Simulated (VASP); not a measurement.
Here is a VASP 6.6.1 calculation.

The input INCAR:

```
SYSTEM = Sn
PREC = Accurate ; ENCUT = 600
EDIFF = 1E-6 ; ISMEAR = -1
SIGMA = 0.1 ; LREAL = .False.
LASPH = .True. ; NELM = 80
ALGO = Normal ; ISIF = 3
LWAVE = .False. ; LCHARG = .False.
GGA = PE ; IBRION = 2
NSW = 80 ; EDIFFG = -0.01
PSTRESS = 300.0
```

File KPOINTS:

```
regular mesh
0
Gamma
  10 10 10
  0 0 0
```

Contents of POSCAR:

```
Sn
1.0
   -2.9196400000      2.9196400000      1.5938000000
    2.9196400000     -2.9196400000      1.5938000000
    2.9196400000      2.9196400000     -1.5938000000
Sn
2
Direct
    0.0000000000      0.0000000000      0.0000000000
    0.7500000000      0.2500000000      0.5000000000
```

Potentials or basis: VASP PAW PBE potentials, release 64 (Sn_d).

Command:

```sh
$ cat potpaw_PBE.64/Sn_d/POTCAR > POTCAR
$ mpirun -np 1 vasp_std > vasp.out
```

(1) What does it give for the band gap on the k mesh?

(2) Predict the relaxed volume.

Answers

(1) zero (bands 14 and 15 overlap by 5.05 eV).

(2) 21.01 Å³/atom.

Caveat: the cell is relaxed towards a set pressure, so the run minimises the enthalpy, not the energy; the volume moved by over 15 % at a fixed basis, so the end points are rough; spin-orbit coupling is left out, which moves the levels of the heavy elements.

Cost: the PBE cell relaxation behind this (2 atoms in its input) took 17 min of wall time on one MPI rank of Intel Xeon 8259CL. The host was shared with other jobs, which can slow a run.
